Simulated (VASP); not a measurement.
# Li3ZrO (P4/nmm) in VASP: notebook

The runs below take Li3ZrO through single point, with PBE.

Everything below comes from runs of VASP 6.6.1. Logs are shortened: lines on timing, memory, paths and dates and some standing lists are left out, and cuts for length are marked.

## (1) The cell of the first run

The structure is tetragonal, space group P4/nmm (No. 129). Conventional cell: a = 3.227 Å, b = 3.227 Å, c = 15.063 Å, α = 90.00°, β = 90.00°, γ = 90.00°. Li (site symmetry -4m2) has 8 Li at 2.28 to 2.96 Å within 3.0 Å. Li (site symmetry 4mm) has 1 O at 1.96 Å within 2.6 Å. Li (site symmetry 4mm) has 12 Li at 2.92 to 3.23 Å within 3.8 Å. Within 3.0 Å of Zr (site symmetry 4mm) lie 5 O at 2.29 to 2.38 Å. O (site symmetry 4mm) has 1 Li at 1.96 Å and 5 Zr at 2.29 to 2.38 Å within 2.6 Å.

## (2) Single point, PBE

INCAR reads:

```
SYSTEM = Li3ZrO
ALGO     = Normal         ! electronic algorithm
EDIFF    = 1E-6           ! SCF threshold, eV
ENCUT    = 750            ! plane-wave cutoff, eV
GGA      = PE             ! functional
GGA_COMPAT= .FALSE.      
ISIF     = 2              ! what is computed and relaxed
ISMEAR   = 0              ! smearing method
LASPH    = .TRUE.         ! aspherical terms in the spheres
LCHARG   = .FALSE.        ! write CHGCAR
LREAL    = .FALSE.        ! projectors in reciprocal space
LWAVE    = .FALSE.        ! write WAVECAR
NBANDS   = 38             ! bands
NELM     = 120            ! most SCF steps
PREC     = Accurate       ! precision mode
SIGMA    = 0.1            ! smearing width, eV
```

KPOINTS reads:

```
k-points
0
G
  10 10 2
  0 0 0
```

POSCAR reads:

```
Li3ZrO
1.0
    3.2272247917      0.0000000000      0.0000000000
    0.0000000000      3.2272247917      0.0000000000
    0.0000000000      0.0000000000     15.0627967898
Li Zr O
6 2 2
Direct
    0.5000000000      0.5000000000      0.5000000000
    0.0000000000      0.0000000000      0.5000000000
    0.5000000000      0.0000000000      0.2149473703
    0.0000000000      0.5000000000      0.7850526297
    0.5000000000      0.0000000000      0.6643825897
    0.0000000000      0.5000000000      0.3356174103
    0.5000000000      0.0000000000      0.9268050548
    0.0000000000      0.5000000000      0.0731949452
    0.5000000000      0.0000000000      0.0850596319
    0.0000000000      0.5000000000      0.9149403681
```

Potentials or basis: VASP PAW PBE potentials, release 64 (Li_sv, Zr_sv, O).

On the command line:

```console
> cat potpaw_PBE.64/Li_sv/POTCAR potpaw_PBE.64/Zr_sv/POTCAR potpaw_PBE.64/O/POTCAR > POTCAR
> mpirun -np 1 vasp_std > vasp.out
```

OUTCAR:

```text
SYSTEM = Li3ZrO
   EDIFF = 1E-6
   ENCUT = 750
   GGA = PE
   ISIF = 2
   ISMEAR = 0
   LASPH = .TRUE.
   LREAL = .FALSE.
   NELM = 120
   PREC = Accurate

 ion  position               nearest neighbor table
   1  0.500  0.500  0.500-   2 2.28   2 2.28   2 2.28   2 2.28
   2  0.000  0.000  0.500-   1 2.28   1 2.28   1 2.28   1 2.28
   3  0.500  0.000  0.215-   9 1.96   8 3.13   8 3.13   8 3.13   8 3.13
   4  0.000  0.500  0.785-  10 1.96   7 3.13   7 3.13   7 3.13   7 3.13
   5  0.500  0.000  0.664-
   6  0.000  0.500  0.336-
   7  0.500  0.000  0.927-  10 2.29  10 2.29  10 2.29  10 2.29   9 2.38   4 3.13   4 3.13   4 3.13
                             4 3.13   8 3.17   8 3.17   8 3.17   8 3.17
   8  0.000  0.500  0.073-   9 2.29   9 2.29   9 2.29   9 2.29  10 2.38   3 3.13   3 3.13   3 3.13
                             3 3.13   7 3.17   7 3.17   7 3.17   7 3.17
   9  0.500  0.000  0.085-   3 1.96   8 2.29   8 2.29   8 2.29   8 2.29   7 2.38
  10  0.000  0.500  0.915-   4 1.96   7 2.29   7 2.29   7 2.29   7 2.29   8 2.38

  LATTYP: Found a simple tetragonal cell.
 ALAT       =     3.2272247917
 C/A-ratio  =     4.6674148106

  Lattice vectors:

 A1 = (   3.2272247917,   0.0000000000,   0.0000000000)
 A2 = (   0.0000000000,   3.2272247917,   0.0000000000)
 A3 = (   0.0000000000,   0.0000000000,  15.0627967898)

Analysis of symmetry for initial positions (statically):
=====================================================================
 Subroutine PRICEL returns:
 Original cell was already a primitive cell.

 Routine SETGRP: Setting up the symmetry group for a
 simple tetragonal supercell.

 Subroutine GETGRP returns: Found 16 space group operations
 (whereof  8 operations were pure point group operations)
 out of a pool of 16 trial point group operations.

The static configuration has the point symmetry D_2d.
 The point group associated with its full space group is D_4h.

Analysis of symmetry for dynamics (positions and initial velocities):
=====================================================================
 Subroutine PRICEL returns:
 Original cell was already a primitive cell.

 Routine SETGRP: Setting up the symmetry group for a
 simple tetragonal supercell.

 Subroutine GETGRP returns: Found 16 space group operations
 (whereof  8 operations were pure point group operations)
 out of a pool of 16 trial point group operations.

The dynamic configuration has the point symmetry D_2d.
 The point group associated with its full space group is D_4h.

 Subroutine INISYM returns: Found 16 space group operations
 (whereof  8 operations are pure point group operations),
 and found     1 'primitive' translations

----------------------------------------------------------------------------------------

                                     Primitive cell

  volume of cell :     156.8787

  direct lattice vectors                    reciprocal lattice vectors
     3.227224792  0.000000000  0.000000000     0.309863757  0.000000000  0.000000000
     0.000000000  3.227224792  0.000000000     0.000000000  0.309863757  0.000000000
     0.000000000  0.000000000 15.062796790     0.000000000  0.000000000  0.066388733

  length of vectors
     3.227224792  3.227224792 15.062796790     0.309863757  0.309863757  0.066388733

  position of ions in fractional coordinates (direct lattice)
     0.500000000  0.500000000  0.500000000
     0.000000000  0.000000000  0.500000000
     0.500000000  0.000000000  0.214947370
     0.000000000  0.500000000  0.785052630
     0.500000000  0.000000000  0.664382590
     0.000000000  0.500000000  0.335617410
     0.500000000  0.000000000  0.926805055
     0.000000000  0.500000000  0.073194945
     0.500000000  0.000000000  0.085059632
     0.000000000  0.500000000  0.914940368

  ion indices of the primitive-cell ions
   primitive index   ion index
                 1           1
                 2           2
                 3           3
                 4           4
                 5           5
                 6           6
                 7           7
                 8           8
                 9           9
                10          10

----------------------------------------------------------------------------------------

 KPOINTS: k-points

Automatic generation of k-mesh.
 Grid dimensions read from file:
 generate k-points for:   10   10    2

 Generating k-lattice:

  Cartesian coordinates                     Fractional coordinates (reciprocal lattice)
     0.030986376  0.000000000  0.000000000     0.100000000  0.000000000  0.000000000
     0.000000000  0.030986376  0.000000000     0.000000000  0.100000000  0.000000000
     0.000000000  0.000000000  0.033194367     0.000000000  0.000000000  0.500000000

  Length of vectors
     0.030986376  0.030986376  0.033194367

  Shift w.r.t. Gamma in fractional coordinates (k-lattice)
     0.000000000  0.000000000  0.000000000

 Subroutine IBZKPT returns following result:
 ===========================================

 Found     42 irreducible k-points:

 Following reciprocal coordinates:
            Coordinates               Weight
  0.000000  0.000000  0.000000      1.000000
  0.100000  0.000000  0.000000      4.000000
  0.200000  0.000000  0.000000      4.000000
  0.300000  0.000000  0.000000      4.000000
  0.400000  0.000000  0.000000      4.000000
  0.500000  0.000000  0.000000      2.000000
[... 16 lines left out ...]
  0.100000  0.000000  0.500000      4.000000
  0.200000  0.000000  0.500000      4.000000
 [... further k-points ...]
   k-points           NKPTS =     42   k-points in BZ     NKDIM =     42   number of bands    NBANDS=     38
   number of dos      NEDOS =    301   number of ions     NIONS =     10
   total plane-waves  NPLWV = 126000
   dimension x,y,z NGX =    30 NGY =   30 NGZ =  140
   dimension x,y,z NGXF=    60 NGYF=   60 NGZF=  280
   ions per type =               6   2   2
   NGX,Y,Z   is equivalent  to a cutoff of  15.45, 15.45, 15.45 a.u.
   NGXF,Y,Z  is equivalent  to a cutoff of  30.91, 30.91, 30.90 a.u.
 SYSTEM =  Li3ZrO
   PREC   = accura    normal or accurate (medium, high low for compatibility)
   ISTART =      0    job   : 0-new  1-cont  2-samecut
   ICHARG =      2    charge: 1-file 2-atom 10-const
   ISPIN  =      1    spin polarized calculation?
   LNONCOLLINEAR =      F non collinear calculations
   LSORBIT =      F    spin-orbit coupling
   LASPH  =      T    aspherical Exc in radial PAW
   ENCUT  =  750.0 eV  55.12 Ry    7.42 a.u.   7.21  7.21 33.64*2*pi/ulx,y,z
   NELM   =    120;   NELMIN=  2; NELMDL= -5     # of ELM steps
   EDIFF  = 0.1E-05   stopping-criterion for ELM
   LREAL  =      F    real-space projection
[... 7 lines left out ...]
   TEBEG  =    0.0;   TEEND  =   0.0 temperature during run
   PSTRESS=    0.0 pullay stress
   NELECT =      54.0000    total number of electrons
   NUPDOWN=      -1.0000    fix difference up-down
   EMIN   =  10.00;   EMAX   =-10.00  energy-range for DOS
   EFERMI =   0.00;   METHOD = LEGACY
   ISMEAR =     0;   SIGMA  =   0.10  broadening in eV -4-tet -1-fermi 0-gaus
   EFERMI_NEDOS =   21; number of points for ismear=-14 and -15
   IALGO  =     38    algorithm
   IMIX   =      4    mixing-type and parameters
     AMIX     =   0.40;   BMIX     =  1.00
     AMIX_MAG =   1.60;   BMIX_MAG =  1.00
  volume/ion in A,a.u.               =      15.69       105.87
  Fermi-wavevector in a.u.,A,eV,Ry     =   1.147320  2.168121 17.909950  1.316344
  Thomas-Fermi vector in A             =   2.284001
   LORBIT       =      0    0 simple, 1 ext, 2 COOP (PROOUT), +10 PAW based schemes
   GGA     = PE    functional components
   LHFCALC =     F    Hartree Fock is set to
   AEXX    =    0.0000 exact exchange contribution
   IVDW    =     0    specifies the selected vdW correction
   LEPSILON=     F    determine dielectric tensor
   LRPA    =     F    only Hartree local field effects (RPA)
 non-spin polarized calculation
 Gauss-broadening in eV      SIGMA  =   0.10
  energy-cutoff  :      750.00
  volume of cell :      156.88
 maximum number of plane-waves:      7360
 NGX is ok and might be reduce to    30
   NGX = 15   NGY = 15   NGZ = 67

 number of electron      54.0000023 magnetization

 Free energy of the ion-electron system (eV)
  ---------------------------------------------------
  ext. energy  EPLUGINS =         0.00000000
  ---------------------------------------------------
  free energy    TOTEN  =       -46.88902245 eV

  energy without entropy =      -46.86719503  energy(sigma->0) =      -46.87810874

 E-fermi :   4.3783     XC(G=0):  -8.9215

 val. band max:        4.3734889164   @ k =   0.4000   0.3000   0.5000
 cond. band min:       4.4263825886   @ k =   0.3000   0.1000   0.5000
 fundamental gap:      0.0528936723
 Fermi energy:         4.3783329607

 k-point     1 :       0.0000    0.0000    0.0000
  band No.  band energies     occupation
      1     -45.6040      2.00000
      2     -45.4871      2.00000
      3     -42.2048      2.00000
      4     -42.1062      2.00000
      5     -42.1053      2.00000
      6     -41.9776      2.00000
[... 30 lines left out ...]
     37       7.5426      0.00000
     38       7.5426      0.00000

 k-point     2 :       0.1000    0.0000    0.0000
  band No.  band energies     occupation
      1     -45.5963      2.00000
      2     -45.4850      2.00000
      3     -42.1990      2.00000
      4     -42.1058      2.00000
      5     -42.1050      2.00000
      6     -41.9828      2.00000
[... 30 lines left out ...]
     37       7.4948      0.00000
     38       7.5087      0.00000

 k-point     3 :       0.2000    0.0000    0.0000
  band No.  band energies     occupation
      1     -45.5754      2.00000
      2     -45.4804      2.00000
      3     -42.1822      2.00000
      4     -42.1049      2.00000
      5     -42.1040      2.00000
      6     -41.9982      2.00000
[... 30 lines left out ...]
     37       7.5097      0.00000
     38       8.0148      0.00000

 k-point     4 :       0.3000    0.0000    0.0000
  band No.  band energies     occupation
      1     -45.5466      2.00000
      2     -45.4774      2.00000
      3     -42.1563      2.00000
      4     -42.1038      2.00000
      5     -42.1028      2.00000
      6     -42.0222      2.00000
[... 30 lines left out ...]
     37       7.9104      0.00000
     38       8.4295      0.00000
[... 703 lines left out ...]
      4     -42.1061      2.00000
      5     -42.1053      2.00000
      6     -41.9776      2.00000
[... 30 lines left out ...]
     37       7.5425      0.00000
     38       7.5425      0.00000

 k-point    23 :       0.1000    0.0000    0.5000
  band No.  band energies     occupation
      1     -45.5963      2.00000
      2     -45.4850      2.00000
      3     -42.1990      2.00000
      4     -42.1058      2.00000
      5     -42.1050      2.00000
      6     -41.9829      2.00000
[... 30 lines left out ...]
     37       7.4948      0.00000
     38       7.5086      0.00000

 k-point    24 :       0.2000    0.0000    0.5000
  band No.  band energies     occupation
      1     -45.5754      2.00000
      2     -45.4804      2.00000
      3     -42.1822      2.00000
      4     -42.1049      2.00000
      5     -42.1040      2.00000
      6     -41.9981      2.00000
[... 30 lines left out ...]
     37       7.5416      0.00000
     38       7.5758      0.00000

 [... further k-points ...]

------------------------ aborting loop because EDIFF is reached ----------------------------------------

  FORCE on cell =-STRESS in cart. coord.  units (eV):
  Direction    XX          YY          ZZ          XY          YZ          ZX
  --------------------------------------------------------------------------------------
  -------------------------------------------------------------------------------------
  Total       -0.0421686     -0.0421686     -0.0915576      0.0000000      0.0000000      0.0000000
  in kB       -0.4306615     -0.4306615     -0.9350629      0.0000000      0.0000000      0.0000000
  external PRESSURE =      -0.5987953 kB  Pullay stress =       0.0000000 kB

 VOLUME and BASIS-vectors are now :
 -----------------------------------------------------------------------------
  energy-cutoff  :      750.00
  volume of cell :      156.88
      direct lattice vectors                 reciprocal lattice vectors
     3.227224792  0.000000000  0.000000000     0.309863757  0.000000000  0.000000000
     0.000000000  3.227224792  0.000000000     0.000000000  0.309863757  0.000000000
     0.000000000  0.000000000 15.062796790     0.000000000  0.000000000  0.066388733

 POSITION                                       TOTAL-FORCE (eV/Angst)
 -----------------------------------------------------------------------------------
      1.61361      1.61361      7.53140        -0.000000     -0.000000     -0.000000
      0.00000      0.00000      7.53140        -0.000000      0.000000     -0.000000
      1.61361      0.00000      3.23771        -0.000000     -0.000000     -0.002268
      0.00000      1.61361     11.82509         0.000000      0.000000      0.002268
      1.61361      0.00000     10.00746         0.000000     -0.000000     -0.002117
      0.00000      1.61361      5.05534        -0.000000      0.000000      0.002117
      1.61361      0.00000     13.96028         0.000000     -0.000000     -0.017047
      0.00000      1.61361      1.10252        -0.000000     -0.000000      0.017047
      1.61361      0.00000      1.28124         0.000000     -0.000000      0.007177
      0.00000      1.61361     13.78156        -0.000000     -0.000000     -0.007177
 -----------------------------------------------------------------------------------
    total drift:                                0.000000     -0.000000      0.000000

  FREE ENERGIE OF THE ION-ELECTRON SYSTEM (eV)
  ---------------------------------------------------
  free  energy   TOTEN  =       -46.8890224469 eV

  energy  without entropy=      -46.8671950301  energy(sigma->0) =      -46.87810874
```

Run time: 5.4 min. Hardware: 1 thread of Oxide Virtual Turin-like, shared host; peak memory 0.53 GiB.

What came out:

- Free energy: -46.8890 eV
- Pressure: -0.1 GPa
- Largest force: 0.017 eV/Å
- Band gap on the k mesh: zero (bands 27 and 28 overlap by 2.36 eV)

Forces on the atoms (eV/Å):
```
Li   0.000  0.000  0.000
Li   0.000  0.000  0.000
Li   0.000  0.000 -0.002
Li   0.000  0.000  0.002
Li   0.000  0.000 -0.002
Li   0.000  0.000  0.002
Zr   0.000  0.000 -0.017
Zr   0.000  0.000  0.017
O    0.000  0.000  0.007
O    0.000  0.000 -0.007
```

## (3) Single point, PBE

INCAR reads:

```
PREC = Accurate ; ENCUT = 750
EDIFF = 1E-6 ; ISMEAR = 0
SIGMA = 0.1 ; LREAL = F
LASPH = T ; NELM = 120
ALGO = Normal ; ISIF = 2
LWAVE = F ; LCHARG = F
GGA = PE ; NBANDS = 38
GGA_COMPAT = F
```

KPOINTS reads:

```
regular mesh
0
Gamma
  10 10 2
```

POSCAR is that of step 2.

Potentials or basis: VASP PAW PBE potentials, release 64 (Li_sv, Zr_sv, O).

On the command line:

```console
> cat potpaw_PBE.64/Li_sv/POTCAR potpaw_PBE.64/Zr_sv/POTCAR potpaw_PBE.64/O/POTCAR > POTCAR
> mpirun -np 1 vasp_std > vasp.out
```

Run time: 6.7 min. Hardware: 1 thread of Oxide Virtual Turin-like, shared host; peak memory 0.53 GiB.

It converged, with:

```yaml
Free_energy: -46.8890 eV
Pressure: -0.1 GPa
Largest_force: 0.017 eV/Å
Band_gap_on_the_k_mesh: zero (bands 27 and 28 overlap by 2.36 eV)
```

Forces on the atoms (eV/Å):
```
Li   0.000  0.000  0.000
Li   0.000  0.000  0.000
Li   0.000  0.000 -0.002
Li   0.000  0.000  0.002
Li   0.000  0.000 -0.002
Li   0.000  0.000  0.002
Zr   0.000  0.000 -0.017
Zr   0.000  0.000  0.017
O    0.000  0.000  0.007
O    0.000  0.000 -0.007
```

Levels at points of the mesh, in eV from the Fermi level:
| k point | band 25 | band 26 | band 27 | band 28 | band 29 | band 30 |
| --- | --- | --- | --- | --- | --- | --- |
| (0.00, 0.00, 0.00) | -2.80 | -2.32 | -1.53 | -0.94 | 0.23 | 0.23 |
| (0.50, 0.00, 0.00) | -0.80 | -0.80 | 0.21 | 0.21 | 0.58 | 0.58 |
| (0.50, 0.50, 0.00) | 0.14 | 0.14 | 0.83 | 0.83 | 1.75 | 1.75 |
| (0.00, 0.00, 0.50) | -3.02 | -1.74 | -1.57 | -1.53 | 0.23 | 0.23 |
| (0.50, 0.00, 0.50) | -0.87 | -0.87 | 0.29 | 0.29 | 0.55 | 0.55 |
| (0.50, 0.50, 0.50) | 0.14 | 0.14 | 0.84 | 0.84 | 1.75 | 1.75 |

The gap in the log of VASP goes by the Fermi energy; the results here count the filled bands.